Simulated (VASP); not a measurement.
SiGe: single point with PBEsol

The system is SiGe.

```
Si Ge
1.0
     3.82986    0.00000    0.00000
    -1.91493    3.31676    0.00000
     0.00000    0.00000    6.32652
Si Ge
2 2
Direct
  0.66667 0.33333 0.87455
  0.33333 0.66667 0.37455
  0.66667 0.33333 0.49269
  0.33333 0.66667 0.99269
```

This cell differs from its parent crystal: atoms shifted along a free coordinate.

```json
{"Program": "VASP 6.6.1", "Task": "single point", "Functional": "PBEsol", "Potentials or basis": "VASP PAW PBE potentials, release 64 (Si, Ge_d)", "Cutoff": "520 eV", "k mesh": "12 × 12 × 6", "Occupations": "gaussian, width 0.03 eV", "Spin": "no spin polarisation"}
```

The pressure is 5.2 GPa and the largest force is 0.637 eV/Å. The band gap on the k mesh is 0.26 eV (least direct gap 0.53 eV).

Forces on the atoms (eV/Å):
```
Si   0.000  0.000 -0.637
Si   0.000  0.000 -0.637
Ge   0.000  0.000  0.637
Ge   0.000  0.000  0.637
```

Stress tensor (GPa, compression positive):
```
6.32 0.00 0.00
0.00 6.32 0.00
0.00 0.00 2.89
```

Levels at points of the mesh, in eV from the valence-band top:
```csv
k point,band 14,band 15,band 16,band 17,band 18,band 19,band 20,band 21,band 22,band 23
"(0.00, 0.00, 0.00)",-1.66,-1.66,-0.07,-0.07,0.00,0.53,1.94,2.13,2.13,2.79
"(0.50, 0.00, 0.00)",-6.62,-4.88,-3.36,-3.05,-1.69,0.26,2.10,3.43,3.56,4.27
"(0.00, 0.00, 0.50)",-4.49,-1.03,-1.03,-1.03,-1.03,1.35,1.35,3.13,3.13,3.13
"(0.50, 0.00, 0.50)",-7.86,-2.69,-2.69,-2.56,-2.56,0.73,0.73,1.66,1.66,6.11
```

Wall time 110 s on 1 thread of Intel(R) Xeon(R) Platinum 8259CL CPU @ 2.50GHz (Skylake/Cascade Lake) (shared host), peak memory 0.27 GiB.

Caveat: the cell differs from its parent crystal (atoms shifted along a free coordinate); the cell stands under pressure; semilocal functionals underestimate gaps, and a narrow one can read as zero; the PAW data sets were made with another functional, which shifts forces and pressure a little. A k mesh can miss the band edges.
